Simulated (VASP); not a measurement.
# SrCl2 (P-3m1) in VASP: notebook

The runs below take SrCl2 through single point, relaxation of cell and atoms, with PBEsol.

Everything below comes from runs of VASP 6.6.1. Logs are shortened: lines on timing, memory, paths and dates and some standing lists are left out, and cuts for length are marked.

### 1 The cell of the first run

Symmetry: P-3m1, No. 164, trigonal system. The conventional cell has a = 4.380 Å, b = 4.380 Å, c = 6.084 Å, α = 90.00°, β = 90.00°, γ = 120.00°. Sr (site symmetry -3m) has 6 Cl at 2.88 Å within 3.8 Å. Within 3.8 Å of Cl (site symmetry 3m) lie 3 Sr at 2.88 Å and 3 Cl at 3.74 Å.

### 2 Single point, PBEsol

File INCAR:

```
SYSTEM = SrCl2
ALGO = Normal
EDIFF = 1E-6
ENCUT = 520
GGA = PS
ISIF = 2
ISMEAR = 0
LASPH = .TRUE.
LCHARG = .TRUE.
LELF = .TRUE.
LREAL = .FALSE.
LVHAR = .TRUE.
LWAVE = .FALSE.
NBANDS = 19
NELM = 100
PREC = Accurate
SIGMA = 0.05
```

File KPOINTS:

```
k-points
0
G
  10 10 6
  0 0 0
```

File POSCAR:

```
SrCl2
1.0
    4.3801774766      0.0000000001      0.0000000000
   -2.1900887384      3.7933449678      0.0000000000
    0.0000000000      0.0000000000      6.0842129366
Sr Cl
1 2
Direct
    0.0000000000      0.0000000000      0.0000000000
    0.3333333333      0.6666666667      0.2269174159
    0.6666666667      0.3333333333      0.7730825841
```

Potentials or basis: VASP PAW PBE potentials, release 64 (Sr_sv, Cl).

Started as:

```
$ cat potpaw_PBE.64/Sr_sv/POTCAR potpaw_PBE.64/Cl/POTCAR > POTCAR
$ mpirun -np 1 vasp_std > vasp.out
```

OUTCAR:

```text
SYSTEM = SrCl2
   EDIFF = 1E-6
   ENCUT = 520
   GGA = PS
   ISIF = 2
   ISMEAR = 0
   LASPH = .TRUE.
   LREAL = .FALSE.
   NELM = 100
   PREC = Accurate

 ion  position               nearest neighbor table
   1  0.000  0.000  0.000-   2 2.88   3 2.88   3 2.88   2 2.88   3 2.88   2 2.88
   2  0.333  0.667  0.227-   1 2.88   1 2.88   1 2.88
   3  0.667  0.333  0.773-   1 2.88   1 2.88   1 2.88

  LATTYP: Found a hexagonal cell.
 ALAT       =     4.3801774766
 C/A-ratio  =     1.3890334282

  Lattice vectors:

 A1 = (   4.3801774766,   0.0000000001,   0.0000000000)
 A2 = (  -2.1900887384,   3.7933449678,   0.0000000000)
 A3 = (   0.0000000000,   0.0000000000,   6.0842129366)

Analysis of symmetry for initial positions (statically):
=====================================================================
 Subroutine PRICEL returns:
 Original cell was already a primitive cell.

 Routine SETGRP: Setting up the symmetry group for a
 hexagonal supercell.

 Subroutine GETGRP returns: Found 12 space group operations
 (whereof 12 operations were pure point group operations)
 out of a pool of 24 trial point group operations.

The static configuration has the point symmetry D_3d.

Analysis of symmetry for dynamics (positions and initial velocities):
=====================================================================
 Subroutine PRICEL returns:
 Original cell was already a primitive cell.

 Routine SETGRP: Setting up the symmetry group for a
 hexagonal supercell.

 Subroutine GETGRP returns: Found 12 space group operations
 (whereof 12 operations were pure point group operations)
 out of a pool of 24 trial point group operations.

The dynamic configuration has the point symmetry D_3d.

 Subroutine INISYM returns: Found 12 space group operations
 (whereof 12 operations are pure point group operations),
 and found     1 'primitive' translations

----------------------------------------------------------------------------------------

                                     Primitive cell

  volume of cell :     101.0924

  direct lattice vectors                    reciprocal lattice vectors
     4.380177477  0.000000000  0.000000000     0.228301252  0.131809789  0.000000000
    -2.190088738  3.793344968  0.000000000    -0.000000000  0.263619578  0.000000000
     0.000000000  0.000000000  6.084212937     0.000000000  0.000000000  0.164359796

  length of vectors
     4.380177477  4.380177477  6.084212937     0.263619578  0.263619578  0.164359796

  position of ions in fractional coordinates (direct lattice)
     0.000000000  0.000000000  0.000000000
     0.333333333  0.666666667  0.226917416
     0.666666667  0.333333333  0.773082584

  ion indices of the primitive-cell ions
   primitive index   ion index
                 1           1
                 2           2
                 3           3

----------------------------------------------------------------------------------------

 KPOINTS: k-points

Automatic generation of k-mesh.
 Grid dimensions read from file:
 generate k-points for:   10   10    6

 Generating k-lattice:

  Cartesian coordinates                     Fractional coordinates (reciprocal lattice)
     0.022830125  0.013180979  0.000000000     0.100000000 -0.000000000  0.000000000
    -0.000000000  0.026361958  0.000000000    -0.000000000  0.100000000  0.000000000
     0.000000000  0.000000000  0.027393299     0.000000000  0.000000000  0.166666667

  Length of vectors
     0.026361958  0.026361958  0.027393299

  Shift w.r.t. Gamma in fractional coordinates (k-lattice)
     0.000000000  0.000000000  0.000000000

 Subroutine IBZKPT returns following result:
 ===========================================

 Found     72 irreducible k-points:

 Following reciprocal coordinates:
            Coordinates               Weight
  0.000000  0.000000  0.000000      1.000000
  0.100000 -0.000000  0.000000      6.000000
  0.200000 -0.000000  0.000000      6.000000
  0.300000  0.000000  0.000000      6.000000
  0.400000 -0.000000  0.000000      6.000000
  0.500000  0.000000  0.000000      3.000000
[... 16 lines left out ...]
  0.000000  0.400000  0.166667      6.000000
  0.500000  0.000000  0.166667      6.000000
 [... further k-points ...]
   k-points           NKPTS =     72   k-points in BZ     NKDIM =     72   number of bands    NBANDS=     19
   number of dos      NEDOS =    301   number of ions     NIONS =      3
   total plane-waves  NPLWV =  62208
   dimension x,y,z NGX =    36 NGY =   36 NGZ =   48
   dimension x,y,z NGXF=    72 NGYF=   72 NGZF=   96
   ions per type =               1   2
   NGX,Y,Z   is equivalent  to a cutoff of  13.66, 13.66, 13.12 a.u.
   NGXF,Y,Z  is equivalent  to a cutoff of  27.33, 27.33, 26.23 a.u.
 SYSTEM =  SrCl2
   PREC   = accura    normal or accurate (medium, high low for compatibility)
   ISTART =      0    job   : 0-new  1-cont  2-samecut
   ICHARG =      2    charge: 1-file 2-atom 10-const
   ISPIN  =      1    spin polarized calculation?
   LNONCOLLINEAR =      F non collinear calculations
   LSORBIT =      F    spin-orbit coupling
   LASPH  =      T    aspherical Exc in radial PAW
   ENCUT  =  520.0 eV  38.22 Ry    6.18 a.u.   8.14  8.14 11.31*2*pi/ulx,y,z
   NELM   =    100;   NELMIN=  2; NELMDL= -5     # of ELM steps
   EDIFF  = 0.1E-05   stopping-criterion for ELM
   LREAL  =      F    real-space projection
[... 7 lines left out ...]
   TEBEG  =    0.0;   TEEND  =   0.0 temperature during run
   PSTRESS=    0.0 pullay stress
   NELECT =      24.0000    total number of electrons
   NUPDOWN=      -1.0000    fix difference up-down
   EMIN   =  10.00;   EMAX   =-10.00  energy-range for DOS
   EFERMI =   0.00;   METHOD = LEGACY
   ISMEAR =     0;   SIGMA  =   0.05  broadening in eV -4-tet -1-fermi 0-gaus
   EFERMI_NEDOS =   21; number of points for ismear=-14 and -15
   IALGO  =     38    algorithm
   IMIX   =      4    mixing-type and parameters
     AMIX     =   0.40;   BMIX     =  1.00
     AMIX_MAG =   1.60;   BMIX_MAG =  1.00
  volume/ion in A,a.u.               =      33.70       227.40
  Fermi-wavevector in a.u.,A,eV,Ry     =   1.013691  1.915599 13.980942  1.027570
  Thomas-Fermi vector in A             =   2.146875
   LORBIT       =      0    0 simple, 1 ext, 2 COOP (PROOUT), +10 PAW based schemes
   GGA     = PS    functional components
   LHFCALC =     F    Hartree Fock is set to
   AEXX    =    0.0000 exact exchange contribution
   IVDW    =     0    specifies the selected vdW correction
   LEPSILON=     F    determine dielectric tensor
   LRPA    =     F    only Hartree local field effects (RPA)
 non-spin polarized calculation
 Gauss-broadening in eV      SIGMA  =   0.05
  energy-cutoff  :      520.00
  volume of cell :      101.09
 maximum number of plane-waves:      2739
 NGX is ok and might be reduce to    36

 number of electron      24.0000002 magnetization

 Free energy of the ion-electron system (eV)
  ---------------------------------------------------
  ext. energy  EPLUGINS =         0.00000000
  ---------------------------------------------------
  free energy    TOTEN  =       -13.10138812 eV

  energy without entropy =      -13.10138812  energy(sigma->0) =      -13.10138812

 E-fermi :  -1.2174     XC(G=0):  -7.5736

 val. band max:       -1.4778808159   @ k =   0.0000   0.0000   0.0000
 cond. band min:       3.7771643229   @ k =   0.0000   0.0000   0.0000
 fundamental gap:      5.2550451388
 Fermi energy:        -1.2174019304

 k-point     1 :       0.0000    0.0000    0.0000
  band No.  band energies     occupation
      1     -33.8040      2.00000
      2     -16.1461      2.00000
      3     -15.8118      2.00000
      4     -15.8118      2.00000
      5     -14.1808      2.00000
      6     -13.5025      2.00000
[... 11 lines left out ...]
     18       7.1408      0.00000
     19       7.1408      0.00000

 k-point     2 :       0.1000   -0.0000    0.0000
  band No.  band energies     occupation
      1     -33.8030      2.00000
      2     -16.1284      2.00000
      3     -15.8764      2.00000
      4     -15.8164      2.00000
      5     -14.1023      2.00000
      6     -13.5354      2.00000
[... 11 lines left out ...]
     18       7.1510      0.00000
     19       7.4261      0.00000

 k-point     3 :       0.2000   -0.0000    0.0000
  band No.  band energies     occupation
      1     -33.8005      2.00000
      2     -16.0926      2.00000
      3     -16.0098      2.00000
      4     -15.8283      2.00000
      5     -13.9299      2.00000
      6     -13.6120      2.00000
[... 11 lines left out ...]
     18       7.2266      0.00000
     19       8.1496      0.00000

 k-point     4 :       0.3000    0.0000    0.0000
  band No.  band energies     occupation
      1     -33.7973      2.00000
      2     -16.1933      2.00000
      3     -15.9943      2.00000
      4     -15.8429      2.00000
      5     -13.8476      2.00000
      6     -13.6088      2.00000
[... 11 lines left out ...]
     18       7.4152      0.00000
     19       8.4704      0.00000

 k-point     5 :       0.4000   -0.0000    0.0000
  band No.  band energies     occupation
      1     -33.7947      2.00000
      2     -16.2994      2.00000
      3     -15.9359      2.00000
      4     -15.8546      2.00000
      5     -13.9140      2.00000
      6     -13.4923      2.00000
[... 11 lines left out ...]
     18       7.6555      0.00000
     19       8.2625      0.00000
[... 334 lines left out ...]
      2     -16.1913      2.00000
      3     -15.9961      2.00000
      4     -15.8428      2.00000
      5     -13.8652      2.00000
      6     -13.5902      2.00000
[... 11 lines left out ...]
     18       7.3476      0.00000
     19       8.2323      0.00000

 k-point    22 :       0.4000   -0.0000    0.1667
  band No.  band energies     occupation
      1     -33.7947      2.00000
      2     -16.2992      2.00000
      3     -15.9362      2.00000
      4     -15.8546      2.00000
      5     -13.9113      2.00000
      6     -13.4959      2.00000
[... 11 lines left out ...]
     18       7.6928      0.00000
     19       8.1195      0.00000

 k-point    23 :       0.0000    0.4000    0.1667
  band No.  band energies     occupation
      1     -33.7947      2.00000
      2     -16.2980      2.00000
      3     -15.9368      2.00000
      4     -15.8546      2.00000
      5     -13.9273      2.00000
      6     -13.4786      2.00000
[... 11 lines left out ...]
     18       7.5898      0.00000
     19       8.1645      0.00000

 k-point    24 :       0.5000    0.0000    0.1667
  band No.  band energies     occupation
      1     -33.7937      2.00000
      2     -16.3369      2.00000
      3     -15.9119      2.00000
      4     -15.8591      2.00000
      5     -13.9553      2.00000
      6     -13.4361      2.00000
[... 11 lines left out ...]
     18       7.7465      0.00000
     19       8.2540      0.00000

 [... further k-points ...]

------------------------ aborting loop because EDIFF is reached ----------------------------------------

  FORCE on cell =-STRESS in cart. coord.  units (eV):
  Direction    XX          YY          ZZ          XY          YZ          ZX
  --------------------------------------------------------------------------------------
  -------------------------------------------------------------------------------------
  Total        0.0868775      0.0868775      0.0457735     -0.0000000      0.0000000     -0.0000000
  in kB        1.3768909      1.3768909      0.7254478     -0.0000000      0.0000000     -0.0000000
  external PRESSURE =       1.1597432 kB  Pullay stress =       0.0000000 kB

 VOLUME and BASIS-vectors are now :
 -----------------------------------------------------------------------------
  energy-cutoff  :      520.00
  volume of cell :      101.09
      direct lattice vectors                 reciprocal lattice vectors
     4.380177477  0.000000000  0.000000000     0.228301252  0.131809789  0.000000000
    -2.190088738  3.793344968  0.000000000    -0.000000000  0.263619578  0.000000000
     0.000000000  0.000000000  6.084212937     0.000000000  0.000000000  0.164359796

 POSITION                                       TOTAL-FORCE (eV/Angst)
 -----------------------------------------------------------------------------------
      0.00000      0.00000      0.00000        -0.000000      0.000000      0.000000
     -0.00000      2.52890      1.38061         0.000000     -0.000000      0.026319
      2.19009      1.26445      4.70360         0.000000      0.000000     -0.026319
 -----------------------------------------------------------------------------------
    total drift:                               -0.000000      0.000000     -0.000000

  FREE ENERGIE OF THE ION-ELECTRON SYSTEM (eV)
  ---------------------------------------------------
  free  energy   TOTEN  =       -13.1013881242 eV

  energy  without entropy=      -13.1013881242  energy(sigma->0) =      -13.10138812
```

Run time: 2.3 min. Hardware: 1 thread of Oxide Virtual Turin-like, shared host; peak memory 0.28 GiB.

Results:

| Item | Value |
| --- | --- |
| Free energy | -13.1014 eV |
| Pressure | 0.1 GPa |
| Largest force | 0.026 eV/Å |
| Band gap on the k mesh | 5.26 eV |

Forces on the atoms (eV/Å):
```
Sr   0.000  0.000  0.000
Cl   0.000  0.000  0.026
Cl   0.000  0.000 -0.026
```

Levels at points of the mesh, in eV from the valence-band top:
| k point | band 10 | band 11 | band 12 | band 13 | band 14 | band 15 |
| --- | --- | --- | --- | --- | --- | --- |
| (0.00, 0.00, 0.00) | -0.32 | -0.32 | 0.00 | 5.26 | 6.74 | 6.74 |
| (0.50, 0.00, 0.00) | -0.79 | -0.64 | -0.63 | 5.73 | 7.17 | 8.08 |
| (0.00, 0.00, 0.50) | -0.63 | -0.39 | -0.39 | 6.46 | 6.62 | 6.62 |
| (0.50, 0.00, 0.50) | -0.67 | -0.51 | -0.26 | 6.09 | 7.58 | 7.94 |

Caveat: the PAW data sets were made with another functional, which shifts forces and pressure a little. A k mesh can miss the band edges.

### 3 Relaxation of cell and atoms, PBEsol

This run uses another cell than the first one, of 35.70 Å³/atom.

File INCAR:

```
  ALGO = Normal
  EDIFF = 1E-6
  EDIFFG = -0.01
  ENCUT = 600
  GGA = PS
  IBRION = 2
  ISIF = 3
  ISMEAR = 0
  LASPH = True
  LCHARG = False
  LREAL = False
  LWAVE = False
  NELM = 100
  NSW = 80
  PREC = Accurate
  SIGMA = 0.05
```

File KPOINTS:

```
k-points
0
Gamma
  10 10 6
```

File POSCAR:

```
SrCl2
1.0
    4.2479609858      0.0000000000      0.0000000000
   -2.1239804930      3.6788421280      0.0000000000
    0.0000000000      0.0000000000      6.8528427224
Sr Cl
1 2
Direct
    0.0000000000      0.0000000000      0.0000000000
    0.3333333333      0.6666666667      0.2520000000
    0.6666666667      0.3333333333      0.7480000000
```

Potentials or basis: VASP PAW PBE potentials, release 64 (Sr_sv, Cl).

Started as:

```
$ cat potpaw_PBE.64/Sr_sv/POTCAR potpaw_PBE.64/Cl/POTCAR > POTCAR
$ mpirun -np 1 vasp_std > vasp.out
```

Wall time 23 min (1 thread of Oxide Virtual Turin-like, shared host); peak memory 0.33 GiB.

It converged, with:

```yaml
Free_energy: -13.1019 eV
Relaxed_volume: 33.11 Å³/atom
Relaxed_cell: a = 4.389 Å, b = 4.389 Å, c = 5.955 Å, α = 90.00°, β = 90.00°, γ = 120.00°
Space_group_after_relaxing_to_0.1_Å: P-3m1 (No. 164)
Energy_gained_by_relaxing: 94.6 meV/atom
Ionic_steps: 13
Pressure_after_relaxing: 0.0 GPa
Band_gap_on_the_k_mesh: 5.18 eV
```

Step by step:
```csv
step,energy change (eV),largest force (eV/Å),pressure (GPa),volume (Å³)
1,0.0000,0.9454,-2.66,107.09
2,-0.1886,0.3520,-0.01,98.13
3,-0.2000,0.1546,1.00,95.65
4,-0.2412,0.1448,0.52,97.22
5,-0.2758,0.1305,-0.83,101.61
6,-0.2789,0.1347,-0.51,100.59
7,-0.2837,0.0023,0.09,98.88
8,-0.2837,0.0084,0.06,99.01
9,-0.2837,0.0111,0.04,99.04
10,-0.2838,0.0107,0.03,99.15
11,-0.2838,0.0099,-0.05,99.49
12,-0.2838,0.0101,-0.02,99.34
13,-0.2838,0.0014,0.01,99.34
```

Final structure:
```
Sr Cl
1.0
     4.38906    0.00000    0.00000
    -2.19453    3.80103    0.00000
     0.00000    0.00000    5.95462
Sr Cl
1 2
Direct
  0.00000 0.00000 0.00000
  0.33333 0.66667 0.23206
  0.66667 0.33333 0.76794
```

Levels at points of the mesh, in eV from the valence-band top:
```tsv
k point	band 9	band 10	band 11	band 12	band 13	band 14	band 15	band 16
(0.00, 0.00, 0.00)	-1.33	-0.36	-0.36	0.00	5.18	6.70	6.70	7.59
(0.50, 0.00, 0.00)	-0.90	-0.86	-0.72	-0.68	5.65	7.10	8.03	8.25
(0.00, 0.00, 0.50)	-1.27	-0.71	-0.45	-0.45	6.47	6.55	6.55	7.10
(0.50, 0.00, 0.50)	-1.06	-0.70	-0.53	-0.27	6.07	7.54	7.87	8.16
```

Caveat: the PAW data sets were made with another functional, which shifts forces and pressure a little.
